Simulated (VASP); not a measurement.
# Ru (P6_3/mmc) in VASP: notebook

The runs below take Ru through single point, with PBE.

All numbers are computed with VASP 6.6.1; they aren't measurements. Logs are shortened: lines on timing, memory, paths and dates and some standing lists are left out, and cuts for length are marked.

**1. The cell of the first run**

The structure is hexagonal, space group P6_3/mmc (No. 194). Conventional cell: a = 2.718 Å, b = 2.718 Å, c = 4.298 Å, α = 90.00°, β = 90.00°, γ = 120.00°. Within 3.5 Å of Ru (site symmetry -6m2) lie 12 Ru at 2.66 to 2.72 Å.

**2. Single point, PBE**

INCAR

```
ALGO = Normal ; EDIFF = 1E-6
ENCUT = 500 ; GGA = PE
GGA_COMPAT = False ; ISIF = 2
ISMEAR = 0 ; LASPH = True
LCHARG = False ; LREAL = False
LWAVE = False ; NBANDS = 21
NELM = 120 ; PREC = Accurate
SIGMA = 0.1
```

KPOINTS

```
k-points
0
Gamma
  9 9 6
```

POSCAR

```
Ru
1.0
    2.7183121662      0.0000000000      0.0000000000
   -1.3591560831      2.3541273913      0.0000000000
    0.0000000000      0.0000000000      4.2981025946
Ru
2
Direct
    0.3333333333      0.6666666667      0.2500000000
    0.6666666667      0.3333333333      0.7500000000
```

Potentials or basis: VASP PAW PBE potentials, release 64 (Ru_pv).

Run with:

```console
$ cat potpaw_PBE.64/Ru_pv/POTCAR > POTCAR
$ mpirun -np 1 vasp_std > vasp.out
```

OUTCAR:

```text
EDIFF = 1E-6
   ENCUT = 500
   GGA = PE
   ISIF = 2
   ISMEAR = 0
   LASPH = True
   LREAL = False
   NELM = 120
   PREC = Accurate

 ion  position               nearest neighbor table
   1  0.333  0.667  0.250-   2 2.66   2 2.66   2 2.66   2 2.66   2 2.66   2 2.66
   2  0.667  0.333  0.750-   1 2.66   1 2.66   1 2.66   1 2.66   1 2.66   1 2.66

  LATTYP: Found a hexagonal cell.
 ALAT       =     2.7183121662
 C/A-ratio  =     1.5811659338

  Lattice vectors:

 A1 = (   2.7183121662,   0.0000000000,   0.0000000000)
 A2 = (  -1.3591560831,   2.3541273913,   0.0000000000)
 A3 = (   0.0000000000,   0.0000000000,   4.2981025946)

Analysis of symmetry for initial positions (statically):
=====================================================================
 Subroutine PRICEL returns:
 Original cell was already a primitive cell.

 Routine SETGRP: Setting up the symmetry group for a
 hexagonal supercell.

 Subroutine GETGRP returns: Found 24 space group operations
 (whereof 12 operations were pure point group operations)
 out of a pool of 24 trial point group operations.

The static configuration has the point symmetry D_3d.
 The point group associated with its full space group is D_6h.

Analysis of symmetry for dynamics (positions and initial velocities):
=====================================================================
 Subroutine PRICEL returns:
 Original cell was already a primitive cell.

 Routine SETGRP: Setting up the symmetry group for a
 hexagonal supercell.

 Subroutine GETGRP returns: Found 24 space group operations
 (whereof 12 operations were pure point group operations)
 out of a pool of 24 trial point group operations.

The dynamic configuration has the point symmetry D_3d.
 The point group associated with its full space group is D_6h.

 Subroutine INISYM returns: Found 24 space group operations
 (whereof 12 operations are pure point group operations),
 and found     1 'primitive' translations

----------------------------------------------------------------------------------------

                                     Primitive cell

  volume of cell :      27.5046

  direct lattice vectors                    reciprocal lattice vectors
     2.718312166  0.000000000  0.000000000     0.367875335  0.212392924  0.000000000
    -1.359156083  2.354127391  0.000000000     0.000000000  0.424785848  0.000000000
     0.000000000  0.000000000  4.298102595     0.000000000  0.000000000  0.232660803

  length of vectors
     2.718312166  2.718312166  4.298102595     0.424785848  0.424785848  0.232660803

  position of ions in fractional coordinates (direct lattice)
     0.333333333  0.666666667  0.250000000
     0.666666667  0.333333333  0.750000000

  ion indices of the primitive-cell ions
   primitive index   ion index
                 1           1
                 2           2

----------------------------------------------------------------------------------------

 KPOINTS: k-points

Automatic generation of k-mesh.
 Grid dimensions read from file:
 generate k-points for:    9    9    6

 Generating k-lattice:

  Cartesian coordinates                     Fractional coordinates (reciprocal lattice)
     0.040875037  0.023599214  0.000000000     0.111111111 -0.000000000  0.000000000
     0.000000000  0.047198428  0.000000000     0.000000000  0.111111111  0.000000000
     0.000000000  0.000000000  0.038776800     0.000000000  0.000000000  0.166666667

  Length of vectors
     0.047198428  0.047198428  0.038776800

  Shift w.r.t. Gamma in fractional coordinates (k-lattice)
     0.000000000  0.000000000  0.000000000

 Subroutine IBZKPT returns following result:
 ===========================================

 Found     48 irreducible k-points:

 Following reciprocal coordinates:
            Coordinates               Weight
  0.000000  0.000000  0.000000      1.000000
  0.111111  0.000000  0.000000      6.000000
  0.222222  0.000000  0.000000      6.000000
  0.333333 -0.000000  0.000000      6.000000
  0.444444  0.000000  0.000000      6.000000
  0.111111  0.111111  0.000000      6.000000
[... 16 lines left out ...]
  0.333333  0.222222  0.166667     24.000000
  0.333333  0.333333  0.166667      4.000000
 [... further k-points ...]
   k-points           NKPTS =     48   k-points in BZ     NKDIM =     48   number of bands    NBANDS=     21
   number of dos      NEDOS =    301   number of ions     NIONS =      2
   total plane-waves  NPLWV =  12800
   dimension x,y,z NGX =    20 NGY =   20 NGZ =   32
   dimension x,y,z NGXF=    40 NGYF=   40 NGZF=   64
   ions per type =               2
   NGX,Y,Z   is equivalent  to a cutoff of  12.23, 12.23, 12.38 a.u.
   NGXF,Y,Z  is equivalent  to a cutoff of  24.46, 24.46, 24.75 a.u.
 SYSTEM =  unknown system
   PREC   = accura    normal or accurate (medium, high low for compatibility)
   ISTART =      0    job   : 0-new  1-cont  2-samecut
   ICHARG =      2    charge: 1-file 2-atom 10-const
   ISPIN  =      1    spin polarized calculation?
   LNONCOLLINEAR =      F non collinear calculations
   LSORBIT =      F    spin-orbit coupling
   LASPH  =      T    aspherical Exc in radial PAW
   ENCUT  =  500.0 eV  36.75 Ry    6.06 a.u.   4.96  4.96  7.84*2*pi/ulx,y,z
   NELM   =    120;   NELMIN=  2; NELMDL= -5     # of ELM steps
   EDIFF  = 0.1E-05   stopping-criterion for ELM
   LREAL  =      F    real-space projection
   EDIFFG = 0.1E-04   stopping-criterion for IOM
   NSW    =      0    number of steps for IOM
   IBRION =     -1    ionic relax: 0-MD 1-quasi-New 2-CG
   NFREE  =      0    steps in history (QN), initial steepest desc. (CG)
   ISIF   =      2    stress and relaxation
   ISYM   =      2    0-nonsym 1-usesym 2-fastsym
   POTIM  = 0.5000    time-step for ionic-motion
   TEBEG  =    0.0;   TEEND  =   0.0 temperature during run
   PSTRESS=    0.0 pullay stress
   NELECT =      28.0000    total number of electrons
   NUPDOWN=      -1.0000    fix difference up-down
   EMIN   =  10.00;   EMAX   =-10.00  energy-range for DOS
   EFERMI =   0.00;   METHOD = LEGACY
   ISMEAR =     0;   SIGMA  =   0.10  broadening in eV -4-tet -1-fermi 0-gaus
   EFERMI_NEDOS =   21; number of points for ismear=-14 and -15
   IALGO  =     38    algorithm
   IMIX   =      4    mixing-type and parameters
     AMIX     =   0.40;   BMIX     =  1.00
     AMIX_MAG =   1.60;   BMIX_MAG =  1.00
  volume/ion in A,a.u.               =      13.75        92.81
  Fermi-wavevector in a.u.,A,eV,Ry     =   1.646868  3.112129 36.901375  2.712175
  Thomas-Fermi vector in A             =   2.736423
   LORBIT       =      0    0 simple, 1 ext, 2 COOP (PROOUT), +10 PAW based schemes
   GGA     = PE    functional components
   LHFCALC =     F    Hartree Fock is set to
   AEXX    =    0.0000 exact exchange contribution
   IVDW    =     0    specifies the selected vdW correction
   LEPSILON=     F    determine dielectric tensor
   LRPA    =     F    only Hartree local field effects (RPA)
 non-spin polarized calculation
 Gauss-broadening in eV      SIGMA  =   0.10
  energy-cutoff  :      500.00
  volume of cell :       27.50
 maximum number of plane-waves:       732
 NGX is ok and might be reduce to    20

 number of electron      28.0000013 magnetization

 Free energy of the ion-electron system (eV)
  ---------------------------------------------------
  ext. energy  EPLUGINS =         0.00000000
  ---------------------------------------------------
  free energy    TOTEN  =       -18.48800140 eV

  energy without entropy =      -18.48358406  energy(sigma->0) =      -18.48579273

 E-fermi :  12.6569     XC(G=0): -14.0407

 val. band max:       12.6001033949   @ k =   0.4444   0.1111   0.5000
 cond. band min:      12.6745090237   @ k =   0.1111   0.1111   0.3333
 fundamental gap:      0.0744056288
 Fermi energy:        12.6568777989

 k-point     1 :       0.0000    0.0000    0.0000
  band No.  band energies     occupation
      1     -30.9875      2.00000
      2     -30.1086      2.00000
      3     -30.1086      2.00000
      4     -29.9446      2.00000
      5     -29.9446      2.00000
      6     -29.8898      2.00000
[... 13 lines left out ...]
     20      23.0363      0.00000
     21      23.0482      0.00000

 k-point     2 :       0.1111    0.0000    0.0000
  band No.  band energies     occupation
      1     -30.9476      2.00000
      2     -30.1919      2.00000
      3     -30.1366      2.00000
      4     -30.0312      2.00000
      5     -29.9562      2.00000
      6     -29.9086      2.00000
[... 13 lines left out ...]
     20      23.0363      0.00000
     21      23.0456      0.00000

 k-point     3 :       0.2222    0.0000    0.0000
  band No.  band energies     occupation
      1     -30.8376      2.00000
      2     -30.4031      2.00000
      3     -30.2435      2.00000
      4     -30.2042      2.00000
      5     -29.9884      2.00000
      6     -29.9652      2.00000
[... 13 lines left out ...]
     20      23.0362      0.00000
     21      23.0414      0.00000

 k-point     4 :       0.3333   -0.0000    0.0000
  band No.  band energies     occupation
      1     -30.6861      2.00000
      2     -30.6432      2.00000
      3     -30.4736      2.00000
      4     -30.2773      2.00000
      5     -30.0556      2.00000
      6     -30.0279      2.00000
[... 13 lines left out ...]
     20      23.0350      0.00000
     21      23.0367      0.00000

 k-point     5 :       0.4444    0.0000    0.0000
  band No.  band energies     occupation
      1     -30.7993      2.00000
      2     -30.6182      2.00000
      3     -30.5504      2.00000
      4     -30.3234      2.00000
      5     -30.1511      2.00000
      6     -30.0547      2.00000
[... 13 lines left out ...]
     20      23.0357      0.00000
     21      23.3899      0.00000

 k-point     6 :       0.1111    0.1111    0.0000
  band No.  band energies     occupation
      1     -30.8725      2.00000
      2     -30.3158      2.00000
      3     -30.2488      2.00000
      4     -30.1232      2.00000
      5     -29.9945      2.00000
      6     -29.9464      2.00000
[... 13 lines left out ...]
     20      23.0362      0.00000
     21      23.0427      0.00000

 k-point     7 :       0.2222    0.1111    0.0000
  band No.  band energies     occupation
      1     -30.7403      2.00000
      2     -30.5220      2.00000
      3     -30.4272      2.00000
      4     -30.2347      2.00000
      5     -30.0512      2.00000
      6     -30.0213      2.00000
[... 13 lines left out ...]
     20      23.0361      0.00000
     21      23.0402      0.00000
[... 291 lines left out ...]
      1     -30.7864      2.00000
      2     -30.6302      2.00000
      3     -30.4675      2.00000
      4     -30.3219      2.00000
      5     -30.1351      2.00000
      6     -30.0808      2.00000
[... 13 lines left out ...]
     20      23.0359      0.00000
     21      23.1350      0.00000

 k-point    21 :       0.4444    0.1111    0.1667
  band No.  band energies     occupation
      1     -30.8420      2.00000
      2     -30.6767      2.00000
      3     -30.4502      2.00000
      4     -30.3286      2.00000
      5     -30.1811      2.00000
      6     -30.1088      2.00000
[... 13 lines left out ...]
     20      23.0344      0.00000
     21      23.6328      0.00000

 k-point    22 :       0.2222    0.2222    0.1667
  band No.  band energies     occupation
      1     -30.7149      2.00000
      2     -30.6364      2.00000
      3     -30.4303      2.00000
      4     -30.3580      2.00000
      5     -30.1772      2.00000
      6     -30.0789      2.00000
[... 13 lines left out ...]
     20      23.0356      0.00000
     21      23.9747      0.00000

 k-point    23 :       0.3333    0.2222    0.1667
  band No.  band energies     occupation
      1     -30.7496      2.00000
      2     -30.6470      2.00000
      3     -30.4996      2.00000
      4     -30.3438      2.00000
      5     -30.2630      2.00000
      6     -30.1513      2.00000
[... 13 lines left out ...]
     20      23.0332      0.00000
     21      23.0387      0.00000

 k-point    24 :       0.3333    0.3333    0.1667
  band No.  band energies     occupation
      1     -30.6677      2.00000
      2     -30.6171      2.00000
      3     -30.6171      2.00000
      4     -30.3651      2.00000
      5     -30.2402      2.00000
      6     -30.2402      2.00000
[... 13 lines left out ...]
     20      23.0362      0.00000
     21      23.0362      0.00000

 [... further k-points ...]

------------------------ aborting loop because EDIFF is reached ----------------------------------------

  FORCE on cell =-STRESS in cart. coord.  units (eV):
  Direction    XX          YY          ZZ          XY          YZ          ZX
  --------------------------------------------------------------------------------------
  -------------------------------------------------------------------------------------
  Total        0.0064826      0.0064826      0.0068624      0.0000000      0.0000000      0.0000000
  in kB        0.3776204      0.3776204      0.3997401      0.0000000      0.0000000      0.0000000
  external PRESSURE =       0.3849936 kB  Pullay stress =       0.0000000 kB

 VOLUME and BASIS-vectors are now :
 -----------------------------------------------------------------------------
  energy-cutoff  :      500.00
  volume of cell :       27.50
      direct lattice vectors                 reciprocal lattice vectors
     2.718312166  0.000000000  0.000000000     0.367875335  0.212392924  0.000000000
    -1.359156083  2.354127391  0.000000000     0.000000000  0.424785848  0.000000000
     0.000000000  0.000000000  4.298102595     0.000000000  0.000000000  0.232660803

 POSITION                                       TOTAL-FORCE (eV/Angst)
 -----------------------------------------------------------------------------------
     -0.00000      1.56942      1.07453        -0.000000     -0.000000      0.000000
      1.35916      0.78471      3.22358         0.000000      0.000000      0.000000
 -----------------------------------------------------------------------------------
    total drift:                               -0.000000      0.000000     -0.000000

  FREE ENERGIE OF THE ION-ELECTRON SYSTEM (eV)
  ---------------------------------------------------
  free  energy   TOTEN  =       -18.4880014024 eV

  energy  without entropy=      -18.4835840616  energy(sigma->0) =      -18.48579273
```

Wall time 23 s (1 thread of Intel Xeon 8481C, shared host); peak memory 0.14 GiB.

What came out:

* Free energy: -18.4880 eV
* Pressure: 0.0 GPa
* Band gap on the k mesh: zero (bands 14 and 15 overlap by 2.98 eV)

(Part 1 of 2 ends here.)

The gap in the log of VASP goes by the Fermi energy; the results here count the filled bands.